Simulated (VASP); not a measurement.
# HfC (Fm-3m) in VASP: further runs, part 2 of 2

VASP 6.6.1.

### Step 3. Single point, PBE+D3(BJ)

This run uses another cell than the first one, of 11.90 Å³/atom.

File INCAR:

```
PREC     = Accurate       # precision mode
ENCUT    = 600            # plane-wave cutoff, eV
EDIFF    = 1E-6           # SCF threshold, eV
ISMEAR   = -1             # smearing method
SIGMA    = 0.1            # smearing width, eV
LREAL    = F              # projectors in reciprocal space
LASPH    = T              # aspherical terms in the spheres
NELM     = 120            # most SCF steps
ALGO     = Normal         # electronic algorithm
ISIF     = 2              # what is computed and relaxed
LWAVE    = F              # write WAVECAR
LCHARG   = F              # write CHGCAR
GGA      = PE             # functional
IVDW     = 12             # dispersion correction
NBANDS   = 14             # bands
GGA_COMPAT= F
```

File KPOINTS:

```
regular mesh
0
Gamma
  11 11 11
```

File POSCAR:

```
HfC
1.0
    0.0000000000      2.2831263504      2.2831263504
    2.2831263504      0.0000000000      2.2831263504
    2.2831263504      2.2831263504      0.0000000000
Hf C
1 1
Direct
    0.5000000000      0.5000000000      0.5000000000
    0.0000000000      0.0000000000      0.0000000000
```

Potentials or basis: VASP PAW PBE potentials, release 64 (Hf_pv, C).

The run is started by

```sh
$ cat potpaw_PBE.64/Hf_pv/POTCAR potpaw_PBE.64/C/POTCAR > POTCAR
$ mpirun -np 1 vasp_std > vasp.out
```

OUTCAR:

```text
PREC = Accurate
   ENCUT = 600
   EDIFF = 1E-6
   ISMEAR = -1
   LREAL = F
   LASPH = T
   NELM = 120
   ISIF = 2
   GGA = PE
   IVDW = 12
 IVDW          = 12

 ion  position               nearest neighbor table
   1  0.500  0.500  0.500-   2 2.28   2 2.28   2 2.28   2 2.28   2 2.28   2 2.28
   2  0.000  0.000  0.000-   1 2.28   1 2.28   1 2.28   1 2.28   1 2.28   1 2.28

  LATTYP: Found a face centered cubic cell.
 ALAT       =     4.5662527008

  Lattice vectors:

 A1 = (   0.0000000000,   2.2831263504,   2.2831263504)
 A2 = (   2.2831263504,   0.0000000000,   2.2831263504)
 A3 = (   2.2831263504,   2.2831263504,   0.0000000000)

Analysis of symmetry for initial positions (statically):
=====================================================================
 Subroutine PRICEL returns:
 Original cell was already a primitive cell.

 Routine SETGRP: Setting up the symmetry group for a
 face centered cubic supercell.

 Subroutine GETGRP returns: Found 48 space group operations
 (whereof 48 operations were pure point group operations)
 out of a pool of 48 trial point group operations.

The static configuration has the point symmetry O_h .

Analysis of symmetry for dynamics (positions and initial velocities):
=====================================================================
 Subroutine PRICEL returns:
 Original cell was already a primitive cell.

 Routine SETGRP: Setting up the symmetry group for a
 face centered cubic supercell.

 Subroutine GETGRP returns: Found 48 space group operations
 (whereof 48 operations were pure point group operations)
 out of a pool of 48 trial point group operations.

The dynamic configuration has the point symmetry O_h .

 Subroutine INISYM returns: Found 48 space group operations
 (whereof 48 operations are pure point group operations),
 and found     1 'primitive' translations

----------------------------------------------------------------------------------------

                                     Primitive cell

  volume of cell :      23.8023

  direct lattice vectors                    reciprocal lattice vectors
     0.000000000  2.283126350  2.283126350    -0.218997954  0.218997954  0.218997954
[... 119 lines left out ...]
  volume of cell :       23.80
 maximum number of plane-waves:       821
 NGX is ok and might be reduce to    28

 number of electron      13.9999999 magnetization

 Free energy of the ion-electron system (eV)
  ---------------------------------------------------
  ext. energy  EPLUGINS =         0.00000000
  ---------------------------------------------------
  free energy    TOTEN  =       -20.99624901 eV

  energy without entropy =      -20.98621361  energy(sigma->0) =      -20.99123131

 E-fermi :   6.3879     XC(G=0): -12.5572

 val. band max:        6.3103581275   @ k =   0.4545   0.4545   0.0000
 cond. band min:       6.4621586223   @ k =   0.1818   0.1818   0.0000
 fundamental gap:      0.1518004948
 Fermi energy:         6.3878634046

 k-point     1 :       0.0000    0.0000    0.0000
  band No.  band energies     occupation
      1     -22.9248      2.00000
      2     -22.9248      2.00000
      3     -22.9248      2.00000
      4      -6.2063      2.00000
      5       7.4081      0.00007
      6       7.4081      0.00007
      7       7.4081      0.00007
      8       7.7854      0.00000
      9       7.7854      0.00000
     10       7.7854      0.00000
     11       9.9419      0.00000
     12       9.9419      0.00000
     13      13.8667      0.00000
     14      17.5404      0.00000
[... 377 lines left out ...]
      1     -23.3884      2.00000
      2     -23.1063      2.00000
      3     -22.9587      2.00000
      4      -4.2011      2.00000
      5       2.6144      2.00000
      6       3.9922      2.00000
      7       4.4146      2.00000
      8       9.1775      0.00000
      9      10.3131      0.00000
     10      11.4359      0.00000
     11      12.4502      0.00000
     12      16.5266      0.00000
     13      16.5815      0.00000
     14      20.4503      0.00000

 [... further k-points ...]

------------------------ aborting loop because EDIFF is reached ----------------------------------------

 Edisp (eV)   -0.75831

 E8    (eV) :    -0.3614

  FORCE on cell =-STRESS in cart. coord.  units (eV):
  Direction    XX          YY          ZZ          XY          YZ          ZX
  --------------------------------------------------------------------------------------
  -------------------------------------------------------------------------------------
  Total       1.28402     1.28402     1.28402     0.00000     0.00000    -0.00000
  in kB      86.42932    86.42932    86.42932     0.00000     0.00000    -0.00000
  external pressure =       86.43 kB  Pullay stress =        0.00 kB

 VOLUME and BASIS-vectors are now :
 -----------------------------------------------------------------------------
  energy-cutoff  :      600.00
  volume of cell :       23.80
      direct lattice vectors                 reciprocal lattice vectors
     0.000000000  2.283126350  2.283126350    -0.218997954  0.218997954  0.218997954
     2.283126350  0.000000000  2.283126350     0.218997954 -0.218997954  0.218997954
     2.283126350  2.283126350  0.000000000     0.218997954  0.218997954 -0.218997954

 POSITION                                       TOTAL-FORCE (eV/Angst)
 -----------------------------------------------------------------------------------
      2.28313      2.28313      2.28313         0.000000      0.000000      0.000000
      0.00000      0.00000      0.00000        -0.000000     -0.000000     -0.000000
 -----------------------------------------------------------------------------------
    total drift:                                0.000000      0.000000      0.000000

  FREE ENERGIE OF THE ION-ELECTRON SYSTEM (eV)
  ---------------------------------------------------
  free  energy   TOTEN  =       -21.7545555246 eV

  energy  without entropy=      -21.7445201222  energy(sigma->0) =      -21.74953782
```

It took 18 s on 1 thread of Intel Xeon 8481C, shared host; peak memory 0.18 GiB.

What came out:

- Free energy: -21.7546 eV
- Pressure: 8.6 GPa
- Band gap on the k mesh: zero (bands 7 and 8 overlap by 1.45 eV)
- Dispersion energy per atom: -0.379 eV

Caveat: three body term missing; the cell stands under pressure; spin-orbit coupling is left out, which moves the levels of the heavy elements.

### Step 4. Single point, PBE+D3(BJ)

File INCAR:

```
SYSTEM = HfC
  ALGO = Normal
  EDIFF = 1E-6
  ENCUT = 600
  GGA = PE
  GGA_COMPAT = .FALSE.
  ISIF = 2
  ISMEAR = -1
  IVDW = 12
  LASPH = .TRUE.
  LCHARG = .FALSE.
  LREAL = .FALSE.
  LWAVE = .FALSE.
  NBANDS = 14
  NELM = 120
  PREC = Accurate
  SIGMA = 0.1
```

File KPOINTS:

```
k-points
0
G
  11 11 11
  0 0 0
```

File POSCAR:

```
HfC
1.0
    0.0000000000      2.3250000000      2.3250000000
    2.3250000000      0.0000000000      2.3250000000
    2.3250000000      2.3250000000      0.0000000000
Hf C
1 1
Direct
    0.5000000000      0.5000000000      0.5000000000
    0.0000000000      0.0000000000      0.0000000000
```

The run is started by

```sh
$ cat potpaw_PBE.64/Hf_pv/POTCAR potpaw_PBE.64/C/POTCAR > POTCAR
$ mpirun -np 1 vasp_std > vasp.out
```

Wall time 20 s (1 thread of Intel Xeon 8481C, shared host); peak memory 0.18 GiB.

Results (log left out):

* Free energy: -21.7671 eV
* Pressure: -5.3 GPa
* Band gap on the k mesh: zero (bands 7 and 8 overlap by 1.43 eV)
* Dispersion energy per atom: -0.358 eV

Levels at points of the mesh, in eV from the Fermi level:
```csv
k point,band 5,band 6,band 7,band 8,band 9,band 10
"(0.00, 0.00, 0.00)",0.99,0.99,0.99,1.39,1.39,1.39
```

Caveat: three body term missing; the cell stands under tension; spin-orbit coupling is left out, which moves the levels of the heavy elements.

### Step 5. Single point, PBE+D3(BJ)

This run uses another cell than the first one, of 12.47 Å³/atom.

File INCAR:

```
SYSTEM = HfC
  ALGO = Normal
  EDIFF = 1E-6
  ENCUT = 600
  GGA = PE
  GGA_COMPAT = .False.
  ISIF = 2
  ISMEAR = -1
  IVDW = 12
  LASPH = .True.
  LCHARG = .False.
  LREAL = .False.
  LWAVE = .False.
  NBANDS = 14
  NELM = 120
  PREC = Accurate
  SIGMA = 0.1
```

File KPOINTS:

```
k-points
0
Gamma
  11 11 11
  0 0 0
```

File POSCAR:

```
HfC
1.0
    0.0000000000      2.3189693014      2.3189693014
    2.3189693014      0.0000000000      2.3189693014
    2.3189693014      2.3189693014      0.0000000000
Hf C
1 1
Direct
    0.5000000000      0.5000000000      0.5000000000
    0.0000000000      0.0000000000      0.0000000000
```

The run is started by

```sh
$ cat potpaw_PBE.64/Hf_pv/POTCAR potpaw_PBE.64/C/POTCAR > POTCAR
$ mpirun -np 1 vasp_std > vasp.out
```

It took 22 s on 1 thread of Intel Xeon 8481C, shared host; peak memory 0.18 GiB.

It converged, with:

```
Free energy                : -21.7722 eV
Pressure                   : -3.5 GPa
Band gap on the k mesh     : zero (bands 7 and 8 overlap by 1.43 eV)
Dispersion energy per atom : -0.361 eV
```

Levels at points of the mesh, in eV from the Fermi level:
```
           k point  band 3  band 4  band 5  band 6  band 7  band 8  band 9  band 10  band 11  band 12
(0.00, 0.00, 0.00)  -29.54  -12.35    1.00    1.00    1.00    1.39    1.39     1.39     3.41     3.41
```

Caveat: three body term missing; the cell stands under tension; spin-orbit coupling is left out, which moves the levels of the heavy elements.

### Step 6. The runs side by side

| cell | gap on the mesh (eV) | pressure (GPa) |
| --- | --- | --- |
| a = 3.288 Å, angles 60.0°, 2 atoms | none | -5.3 |
| a = 3.229 Å, angles 60.0°, 2 atoms | none | 8.6 |
| a = 3.280 Å, angles 60.0°, 2 atoms | none | -3.5 |

Alike in all rows: task single point; level PBE+D3(BJ); potentials or basis VASP PAW PBE potentials, release 64 (Hf_pv, C); no spin polarisation; k mesh 11 × 11 × 11; cutoff (eV) 600; smearing fermi-dirac 0.1 eV.

Caveats: three body term missing; spin-orbit coupling is left out, which moves the levels of the heavy elements; the cell stands under tension (at least some runs); the cell stands under pressure (at least some runs).

Absolute energies hang on the potentials; compare differences alone.

The gap in the log of VASP goes by the Fermi energy; the results here count the filled bands.